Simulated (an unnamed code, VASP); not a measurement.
# One calculation of HfPb4O, two programs

```xyz
6
Lattice="0.0000 4.1431 4.1431 4.1431 0.0000 4.1431 4.1431 4.1431 0.0000" Properties=species:S:1:pos:R:3 pbc="T T T"
Hf    0.0000    0.0000    0.0000
Pb    3.1221    5.1640    5.1640
Pb    3.1221    3.1221    3.1221
Pb    5.1640    3.1221    5.1640
Pb    5.1640    5.1640    3.1221
O     4.1431    4.1431    4.1431
```

Change from the starting cell: species swapped into the LiBH4 type (F-43m, No. 216).

Alike in both runs: task relaxation of cell and atoms; functional PBE; k mesh 4 × 4 × 4; occupations gaussian, width 0.1 eV; no spin polarisation.

|  | VASP | unnamed code |
| --- | --- | --- |
| version | VASP 6.6.1 | unnamed code |
| potentials or method | VASP PAW PBE potentials, release 64 (Hf_pv, Pb_d, O), cutoff 600 eV | scalar-relativistic, plane waves, PAW |
| valence electrons in the cell | 72 | 88 |

The unnamed code gave:

* gap on the k mesh at the Fermi level, each at its own relaxed structure (eV): none
* relaxed volume (Å³/atom): 37.87
* relaxed cell length with the largest relative difference (Å): 6.850

**Question.** What did VASP give for the same quantities?

**Answer.** gap on the k mesh at the Fermi level, each at its own relaxed structure (eV): none; relaxed volume (Å³/atom): 37.59; relaxed cell length with the largest relative difference (Å): 6.832.

A gap of «none» marks a metal or a gap that the smearing closes. VASP's potentials hold 72 valence electrons a cell and the unnamed code's 88, so a difference there can come from the potentials and not from the codes.

Neither program's run includes spin-orbit coupling. Noted on VASP's run: the volume moved by over 15 %.

Run times:

|  | VASP | unnamed code |
| --- | --- | --- |
| wall time | not given | 121 s |
| run on | 1 core | 1 thread |
| processor | Intel Xeon Platinum 8259CL (Skylake/Cascade Lake) | Intel Xeon at 2.7 GHz |
| launch command | `mpirun -np 1 vasp_std > vasp.out` | `dft run input.yaml --threads 1 --pin off --max-ram 2560MiB --backend cpu --events-out ev --progress --plain --runs-dir out` |

Each run was timed once on a host shared with other jobs, which can slow it. The unnamed code's time covers its whole relaxation, of 11 steps. The unnamed code was a development build. These times show the scale of the cost.
